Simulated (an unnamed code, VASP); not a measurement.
H2Pb: VASP beside the unnamed code

```xyz
6
Lattice="3.5088 0.0000 0.0000 -1.7544 3.0387 0.0000 0.0000 0.0000 8.0228" Properties=species:S:1:pos:R:3 pbc="T T T"
Pb    0.0000    2.0258    2.0057
Pb    1.7544    1.0129    6.0171
H     0.0000    2.0258    4.8343
H     1.7544    1.0129    3.1885
H     1.7544    1.0129    0.8229
H     0.0000    2.0258    7.1999
```

Alike in both runs: functional PBE; k mesh 6 × 6 × 4; occupations gaussian, width 0.1 eV; no spin polarisation.

The unnamed code relaxed the structure, and its values are those at the end. VASP's run is a single point on that final structure, the one shown.

```csv
,VASP,unnamed code
version,VASP 6.6.1,unnamed code
potentials or method,"VASP PAW PBE potentials, release 64 (Pb_d, H)","scalar-relativistic, plane waves, PAW"
plane-wave cutoff (eV),520,420
valence electrons in the cell,32,32
```

```csv
,VASP,unnamed code,unnamed code less VASP
gap on the k mesh at the Fermi level (eV),none,none,-
pressure (GPa),-0.1,0.0,+0.12
```

A gap of «none» marks a metal or a gap that the smearing closes. With one functional, cell and mesh, what is left measures potentials, basis and numerics.

Neither program's run includes spin-orbit coupling.

How long it took:

- unnamed code: 14 s of wall time on 2 threads of an Intel Xeon Platinum 8581C (Emerald Rapids), started by `dft run input.yaml --threads 2 --pin off --max-ram 5120MiB --backend cpu --events-out ev --progress --plain --runs-dir out`.

Each time is that of a single run on a host shared with other jobs, which can slow it. The unnamed code's time covers its whole relaxation, of 20 steps. The unnamed code was a development build.
